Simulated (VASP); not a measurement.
A run of VASP 6.6.1 is set up as follows.

INCAR

```
PREC = Accurate ; ENCUT = 700
EDIFF = 1E-6 ; ISMEAR = 0
SIGMA = 0.15 ; LREAL = F
LASPH = T ; NELM = 120
ALGO = Normal ; ISIF = 2
LWAVE = F ; LCHARG = F
GGA = PE ; NBANDS = 40
GGA_COMPAT = F
```

Contents of KPOINTS:

```
Automatic mesh
0
Gamma
  3 3 3
```

File POSCAR:

```
W2AuN3
1.0
    3.8522218284      0.0000000000      0.0000000000
    0.0000000000      4.1898484220      3.4758003106
    0.0000000000     -4.1898484220      3.4758003106
W Au N
2 1 3
Direct
    0.5000000000      0.2804019842      0.2804019842
    0.0000000000      0.5725018284      0.5725018284
    0.5000000000      0.8874989312      0.8874989312
    0.5000000000      0.2939360855      0.9484167715
    0.5000000000      0.9484167715      0.2939360855
    0.5000000000      0.5868553093      0.5868553093
```

Potentials or basis: VASP PAW PBE potentials, release 64 (W_sv, Au_sv_GW, N).

Command:

```console
$ cat potpaw_PBE.64/W_sv/POTCAR potpaw_PBE.64/Au_sv_GW/POTCAR potpaw_PBE.64/N/POTCAR > POTCAR
$ mpirun -np 1 vasp_std > vasp.out
```

Q: What does it give for the pressure?

A: 0.4 GPa.

Q: Predict the largest force.

A: 0.151 eV/Å.

Q: Estimate the band gap on the k mesh.

A: Zero (bands 31 and 32 overlap by 0.31 eV).

Stress tensor (GPa, compression positive):
```
0.30 0.00 0.00
0.00 0.31 0.00
0.00 0.00 0.69
```

Caveat: the k points lie up to 0.54 Å⁻¹ apart; spin-orbit coupling is left out, which moves the levels of the heavy elements.

Run time: the PBE single point behind this (6 atoms in its input) needed 1.9 min on one MPI rank of Intel Xeon Platinum 8375C (Ice Lake). The host was shared, so the time is rough.
